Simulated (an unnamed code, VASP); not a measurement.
# Rh in VASP and in the unnamed code

Contents of POSCAR:

```
Rh
1.0
   -0.0909117911      1.8571980184      1.8571980184
    1.8571980184     -0.0909117911      1.8571980184
    1.8571980184      1.8571980184     -0.0909117911
Rh
1
Direct
    0.0000000000      0.0000000000      0.0000000000
```

File INCAR.step1:

```
  PREC = Accurate
  ENCUT = 680
  ISMEAR = 0
  SIGMA = 0.15
  LREAL = F
  LASPH = T
  NELM = 120
  NBANDS = 14
  GGA = PE
  ALGO = Normal
  EDIFF = 1E-5
  LWAVE = T
  LCHARG = F
  GGA_COMPAT = F
```

INCAR.step2

```
  PREC = Accurate
  ENCUT = 680
  EDIFF = 1E-6
  ISMEAR = 0
  SIGMA = 0.15
  LREAL = F
  LASPH = T
  NELM = 120
  ALGO = Normal
  ISIF = 2
  LWAVE = F
  LCHARG = F
  METAGGA = R2SCAN
  LMIXTAU = T
  NBANDS = 14
  ISTART = 1
  GGA_COMPAT = F
```

Contents of KPOINTS:

```
regular mesh
0
Gamma
  24 24 24
```

Input for the unnamed code:

```yaml
crystal:
  lattice:
    - [-0.0909117911, 1.8571980184, 1.8571980184]
    - [1.8571980184, -0.0909117911, 1.8571980184]
    - [1.8571980184, 1.8571980184, -0.0909117911]
  atoms:
    - { symbol: Rh, position: [0.0, 0.0, 0.0] }
basis:
  ecutwfc: 500
kpoints:
  mp_grid: { grid: [24, 24, 24] }
hamiltonian:
  xc: r2scan
scf:
  occupations: { method: gaussian, width: 0.15 }
output:
  forces: true
  stress: true
  eigenvalues: true
```

Alike in both runs: task single point; functional r2SCAN; k mesh 24 × 24 × 24; occupations gaussian, width 0.15 eV; no spin polarisation.

|  | VASP | unnamed code |
| --- | --- | --- |
| version | VASP 6.6.1 | unnamed code |
| potentials or method | VASP PAW PBE potentials, release 64 (Rh_sv_GW) | scalar-relativistic, plane waves, PAW |
| plane-wave cutoff (eV) | 680 | 500 |
| valence electrons in the cell | 17 | 17 |

The unnamed code gave:

| Property | Result |
| --- | --- |
| gap on the k mesh at the Fermi level (eV) | none |
| pressure (GPa) | 1.3 |
| traceless stress, the component that is largest in VASP (GPa) | 9.29 |

**Question.** Which values does VASP return?

**Answer.** gap on the k mesh at the Fermi level (eV): none; pressure (GPa): 1.4; traceless stress, the component that is largest in VASP (GPa): 9.31.

VASP's potentials were made for PBE, not for r2SCAN. A gap of «none» marks a metal or a gap that the smearing closes. With one functional, cell and mesh, what is left measures potentials, basis and numerics.

Time and hardware:

- unnamed code: 33 s of wall time on 1 thread of an Arm Neoverse V1, started by `dft run input.yaml --threads 1 --pin off --max-ram 2560MiB --backend cpu --events-out ev --progress --plain --runs-dir out`.

Each time is that of a single run on a shared host, so it is rough. A run may also have computed things that aren't shown. The unnamed code was a development build.
